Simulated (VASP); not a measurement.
# NbCu7O4 (R-3m) in VASP: single point with PBEsol

Aim: the single point of NbCu7O4 with PBEsol.

Program: VASP 6.6.1. These are calculated values, not measurements. Logs are shortened: lines on timing, memory, paths and dates and some standing lists are left out, and cuts for length are marked.

## 1. The cell of the first run

The structure is trigonal, space group R-3m (No. 166). The conventional cell has a = 6.038 Å, b = 6.038 Å, c = 14.790 Å, α = 90.00°, β = 90.00°, γ = 120.00°. Within 2.6 Å of Nb (site symmetry -3m) lie 2 O at 1.98 Å. Within 2.4 Å of Cu (site symmetry -3m) lie 2 O at 1.81 Å. Within 2.4 Å of Cu (site symmetry 2/m) lie 2 O at 1.81 Å. Cu (site symmetry 2/m) has 2 O at 1.86 Å within 2.5 Å. O (site symmetry 3m) has 3 Cu at 1.81 Å and 1 Nb at 1.98 Å within 2.4 Å. O (site symmetry 3m) has 4 Cu at 1.81 to 1.86 Å within 2.4 Å.

## 2. Single point, PBEsol, collinear spin

INCAR reads:

```
PREC = Accurate
ENCUT = 600
EDIFF = 1E-6
ISMEAR = 0
SIGMA = 0.05
LREAL = False
LASPH = True
NELM = 200
ALGO = Normal
ISIF = 2
LWAVE = False
LCHARG = False
ISPIN = 2
MAGMOM = 4 0 0 0 0 0 0 0 0 0 0 0
LORBIT = 11
NUPDOWN = 4.0
LMAXMIX = 4
GGA = PS
NBANDS = 73
GGA_COMPAT = False
```

KPOINTS reads:

```
regular mesh
0
Gamma
  4 4 4
```

POSCAR reads:

```
NbCu7O4
1.0
    0.0000000000      4.2696000000      4.2696000000
    4.2696000000      0.0000000000      4.2696000000
    4.2696000000      4.2696000000      0.0000000000
Nb Cu O
1 7 4
Direct
    0.1250000000      0.1250000000      0.1250000000
    0.6250000000      0.6250000000      0.6250000000
    0.1250000000      0.1250000000      0.6250000000
    0.6250000000      0.6250000000      0.1250000000
    0.6250000000      0.1250000000      0.1250000000
    0.1250000000      0.6250000000      0.6250000000
    0.1250000000      0.6250000000      0.1250000000
    0.6250000000      0.1250000000      0.6250000000
    0.9913073566      0.9913073566      0.9913073566
    0.5024377478      0.5024377478      0.5024377478
    0.2586926434      0.2586926434      0.2586926434
    0.7475622522      0.7475622522      0.7475622522
```

Potentials or basis: VASP PAW PBE potentials, release 64 (Nb_sv, Cu, O).

Run with:

```console
cat potpaw_PBE.64/Nb_sv/POTCAR potpaw_PBE.64/Cu/POTCAR potpaw_PBE.64/O/POTCAR > POTCAR
mpirun -np 1 vasp_std > vasp.out
```

OUTCAR:

```text
PREC = Accurate
   ENCUT = 600
   EDIFF = 1E-6
   ISMEAR = 0
   LREAL = False
   LASPH = True
   NELM = 200
   ISIF = 2
   ISPIN = 2
   LORBIT = 11
   NUPDOWN = 4.0
   GGA = PS

 ion  position               nearest neighbor table
   1  0.125  0.125  0.125-   9 1.98  11 1.98
   2  0.625  0.625  0.625-  10 1.81  12 1.81
   3  0.125  0.125  0.625-   9 1.81  11 1.81
   4  0.625  0.625  0.125-  10 1.86  12 1.86
   5  0.625  0.125  0.125-   9 1.81  11 1.81
   6  0.125  0.625  0.625-  10 1.86  12 1.86
   7  0.125  0.625  0.125-   9 1.81  11 1.81
   8  0.625  0.125  0.625-  10 1.86  12 1.86
   9  0.991  0.991  0.991-   3 1.81   5 1.81   7 1.81   1 1.98
  10  0.502  0.502  0.502-   2 1.81   4 1.86   6 1.86   8 1.86
  11  0.259  0.259  0.259-   3 1.81   5 1.81   7 1.81   1 1.98
  12  0.748  0.748  0.748-   2 1.81   4 1.86   6 1.86   8 1.86

  LATTYP: Found a face centered cubic cell.
 ALAT       =     8.5392000000

  Lattice vectors:

 A1 = (   0.0000000000,   4.2696000000,   4.2696000000)
 A2 = (   4.2696000000,   0.0000000000,   4.2696000000)
 A3 = (   4.2696000000,   4.2696000000,   0.0000000000)

Analysis of symmetry for initial positions (statically):
=====================================================================
 Subroutine PRICEL returns:
 Original cell was already a primitive cell.

 Routine SETGRP: Setting up the symmetry group for a
 face centered cubic supercell.

 Subroutine GETGRP returns: Found 12 space group operations
 (whereof  6 operations were pure point group operations)
 out of a pool of 48 trial point group operations.

The static configuration has the point symmetry C_3v.
 The point group associated with its full space group is D_3d.

Analysis of symmetry for dynamics (positions and initial velocities):
=====================================================================
 Subroutine PRICEL returns:
 Original cell was already a primitive cell.

 Routine SETGRP: Setting up the symmetry group for a
 face centered cubic supercell.

 Subroutine GETGRP returns: Found 12 space group operations
 (whereof  6 operations were pure point group operations)
 out of a pool of 48 trial point group operations.

The dynamic configuration has the point symmetry C_3v.
 The point group associated with its full space group is D_3d.

Analysis of structural, dynamic, and magnetic symmetry:
=====================================================================
 Subroutine PRICEL returns:
 Original cell was already a primitive cell.

 Routine SETGRP: Setting up the symmetry group for a
 face centered cubic supercell.

 Subroutine GETGRP returns: Found 12 space group operations
 (whereof  6 operations were pure point group operations)
 out of a pool of 48 trial point group operations.

The overall configuration has the point symmetry C_3v.
 The point group associated with its full space group is D_3d.

 Subroutine INISYM returns: Found 12 space group operations
 (whereof  6 operations are pure point group operations),
 and found     1 'primitive' translations

----------------------------------------------------------------------------------------

                                     Primitive cell

  volume of cell :     155.6652

  direct lattice vectors                    reciprocal lattice vectors
     0.000000000  4.269600000  4.269600000    -0.117106989  0.117106989  0.117106989
     4.269600000  0.000000000  4.269600000     0.117106989 -0.117106989  0.117106989
     4.269600000  4.269600000  0.000000000     0.117106989  0.117106989 -0.117106989

  length of vectors
     6.038126226  6.038126226  6.038126226     0.202835255  0.202835255  0.202835255

  position of ions in fractional coordinates (direct lattice)
     0.125000000  0.125000000  0.125000000
     0.625000000  0.625000000  0.625000000
     0.125000000  0.125000000  0.625000000
     0.625000000  0.625000000  0.125000000
     0.625000000  0.125000000  0.125000000
     0.125000000  0.625000000  0.625000000
     0.125000000  0.625000000  0.125000000
     0.625000000  0.125000000  0.625000000
     0.991307357  0.991307357  0.991307357
[... 74 lines left out ...]
   LSORBIT =      F    spin-orbit coupling
   LASPH  =      T    aspherical Exc in radial PAW
   ENCUT  =  600.0 eV  44.10 Ry    6.64 a.u.  12.06 12.06 12.06*2*pi/ulx,y,z
   NELM   =    200;   NELMIN=  2; NELMDL= -5     # of ELM steps
   EDIFF  = 0.1E-05   stopping-criterion for ELM
   LREAL  =      F    real-space projection
   EDIFFG = 0.1E-04   stopping-criterion for IOM
   NSW    =      0    number of steps for IOM
   IBRION =     -1    ionic relax: 0-MD 1-quasi-New 2-CG
   NFREE  =      0    steps in history (QN), initial steepest desc. (CG)
   ISIF   =      2    stress and relaxation
   ISYM   =      2    0-nonsym 1-usesym 2-fastsym
   POTIM  = 0.5000    time-step for ionic-motion
   TEBEG  =    0.0;   TEEND  =   0.0 temperature during run
   PSTRESS=    0.0 pullay stress
   NELECT =     114.0000    total number of electrons
   NUPDOWN=       4.0000    fix difference up-down
   EMIN   =  10.00;   EMAX   =-10.00  energy-range for DOS
   EFERMI =   0.00;   METHOD = LEGACY
   ISMEAR =     0;   SIGMA  =   0.05  broadening in eV -4-tet -1-fermi 0-gaus
   EFERMI_NEDOS =   21; number of points for ismear=-14 and -15
   IALGO  =     38    algorithm
   IMIX   =      4    mixing-type and parameters
     AMIX     =   0.40;   BMIX     =  1.00
     AMIX_MAG =   1.60;   BMIX_MAG =  1.00
  volume/ion in A,a.u.               =      12.97        87.54
  Fermi-wavevector in a.u.,A,eV,Ry     =   1.475636  2.788548 29.626710  2.177502
  Thomas-Fermi vector in A             =   2.590261
   LORBIT       =     11    0 simple, 1 ext, 2 COOP (PROOUT), +10 PAW based schemes
   GGA     = PS    functional components
   LHFCALC =     F    Hartree Fock is set to
   AEXX    =    0.0000 exact exchange contribution
   IVDW    =     0    specifies the selected vdW correction
   LEPSILON=     F    determine dielectric tensor
   LRPA    =     F    only Hartree local field effects (RPA)
 spin polarized calculation
 Gauss-broadening in eV      SIGMA  =   0.05
  energy-cutoff  :      600.00
  volume of cell :      155.67
 maximum number of plane-waves:      5218
   NGX = 25   NGY = 25   NGZ = 25

 number of electron     114.0000088 magnetization       4.0000001

 Free energy of the ion-electron system (eV)
  ---------------------------------------------------
  ext. energy  EPLUGINS =         0.00000000
  ---------------------------------------------------
  free energy    TOTEN  =       -64.98456487 eV

  energy without entropy =      -64.97828277  energy(sigma->0) =      -64.98142382

 E-fermi :   5.5988     XC(G=0): -11.4910

 val. band max:        6.8875331760   @ k =   0.2500   0.2500   0.5000
 cond. band min:       6.0237577190   @ k =   0.5000   0.0000   0.0000
 fundamental gap:     -0.8637754571
 Fermi energy:         6.8967030732

 spin component 1

 k-point     1 :       0.0000    0.0000    0.0000
  band No.  band energies     occupation
      1     -49.3413      1.00000
      2     -25.9542      1.00000
      3     -25.4959      1.00000
      4     -25.4959      1.00000
      5     -15.1942      1.00000
      6     -14.4358      1.00000
[... 925 lines left out ...]
     68      11.8812      0.00000
     69      12.2423      0.00000
 Fermi energy:         5.5987728173

 spin component 2

 k-point     1 :       0.0000    0.0000    0.0000
  band No.  band energies     occupation
      1     -48.1999      1.00000
      2     -25.0103      1.00000
      3     -24.0306      1.00000
      4     -24.0306      1.00000
      5     -15.1246      1.00000
      6     -14.2210      1.00000
[... 925 lines left out ...]
     68      12.2807      0.00000
     69      12.6532      0.00000
 [bands above 69 left out]

------------------------ aborting loop because EDIFF is reached ----------------------------------------

  FORCE on cell =-STRESS in cart. coord.  units (eV):
  Direction    XX          YY          ZZ          XY          YZ          ZX
  --------------------------------------------------------------------------------------
  -------------------------------------------------------------------------------------
  Total        3.6846955      3.6846955      3.6846955      0.8744310      0.8744310      0.8744310
  in kB       37.9245660     37.9245660     37.9245660      9.0000422      9.0000422      9.0000422
  external PRESSURE =      37.9245660 kB  Pullay stress =       0.0000000 kB

 VOLUME and BASIS-vectors are now :
 -----------------------------------------------------------------------------
  energy-cutoff  :      600.00
  volume of cell :      155.67
      direct lattice vectors                 reciprocal lattice vectors
     0.000000000  4.269600000  4.269600000    -0.117106989  0.117106989  0.117106989
     4.269600000  0.000000000  4.269600000     0.117106989 -0.117106989  0.117106989
     4.269600000  4.269600000  0.000000000     0.117106989  0.117106989 -0.117106989

 POSITION                                       TOTAL-FORCE (eV/Angst)
 -----------------------------------------------------------------------------------
      1.06740      1.06740      1.06740         0.000000     -0.000000      0.000000
      5.33700      5.33700      5.33700         0.000000     -0.000000      0.000000
      3.20220      3.20220      1.06740         0.000000     -0.000000      0.000000
      3.20220      3.20220      5.33700         0.000000     -0.000000      0.000000
      1.06740      3.20220      3.20220         0.000000     -0.000000      0.000000
      5.33700      3.20220      3.20220         0.000000     -0.000000      0.000000
      3.20220      1.06740      3.20220         0.000000     -0.000000      0.000000
      3.20220      5.33700      3.20220         0.000000     -0.000000      0.000000
      8.46497      8.46497      8.46497        -0.632352     -0.632352     -0.632352
      4.29042      4.29042      4.29042        -0.112328     -0.112328     -0.112328
      2.20903      2.20903      2.20903         0.632352      0.632352      0.632352
      6.38358      6.38358      6.38358         0.112328      0.112328      0.112328
 -----------------------------------------------------------------------------------
    total drift:                                0.000000      0.000000      0.000000

  FREE ENERGIE OF THE ION-ELECTRON SYSTEM (eV)
  ---------------------------------------------------
  free  energy   TOTEN  =       -64.9845648664 eV

  energy  without entropy=      -64.9782827658  energy(sigma->0) =      -64.98142382

 total charge

# of ion       s       p       d       tot
------------------------------------------
    1        2.167   5.995   2.497  10.658
    2        0.453   0.357   9.218  10.027
    3        0.432   0.379   9.225  10.036
    4        0.432   0.350   9.193   9.975
    5        0.432   0.379   9.225  10.036
    6        0.432   0.350   9.193   9.975
    7        0.432   0.379   9.225  10.036
    8        0.432   0.350   9.193   9.975
    9        1.548   3.525   0.000   5.073
   10        1.550   3.447   0.000   4.997
   11        1.548   3.525   0.000   5.073
   12        1.550   3.447   0.000   4.997
--------------------------------------------------
tot         11.408  22.486  66.967 100.860

 magnetization (x)

# of ion       s       p       d       tot
------------------------------------------
    1        0.065   0.017   1.667   1.749
    2        0.001   0.004   0.056   0.060
    3        0.005   0.021   0.025   0.051
    4        0.002   0.035   0.168   0.205
    5        0.005   0.021   0.025   0.051
    6        0.002   0.035   0.168   0.205
    7        0.005   0.021   0.025   0.051
    8        0.002   0.035   0.168   0.205
    9        0.003   0.015   0.000   0.018
   10        0.020   0.100   0.000   0.121
   11        0.003   0.015   0.000   0.018
   12        0.020   0.100   0.000   0.121
--------------------------------------------------
tot          0.135   0.421   2.301   2.856
```

Wall time 19 min (1 thread of Intel Xeon 8259CL, shared host); peak memory 0.57 GiB.

Results:

| Item | Value |
| --- | --- |
| Free energy | -64.9846 eV |
| Pressure | 3.8 GPa |
| Largest force | 1.095 eV/Å |
| Net moment | 4.00 μB per cell |
| Site moments | Nb +1.75; Cu +0.06, +0.05, +0.20 (each value once); O +0.02, +0.12 (each value once) μB |
| Valence electrons inside the program's atomic spheres | Nb 10.66; Cu 10.03, 10.04, 9.97 (each value once); O 5.07, 5.00 (each value once) |

Forces in eV/Å, atoms in the order of the input:
```
Nb   0.000  0.000  0.000
Cu   0.000  0.000  0.000
Cu   0.000  0.000  0.000
Cu   0.000  0.000  0.000
Cu   0.000  0.000  0.000
Cu   0.000  0.000  0.000
Cu   0.000  0.000  0.000
Cu   0.000  0.000  0.000
O   -0.632 -0.632 -0.632
O   -0.112 -0.112 -0.112
O    0.632  0.632  0.632
O    0.112  0.112  0.112
```

Caveat: the cell stands under pressure; the PAW data sets were made with another functional, which shifts forces and pressure a little; the total moment is fixed, so each spin has its own Fermi level and the state may be an excited one.
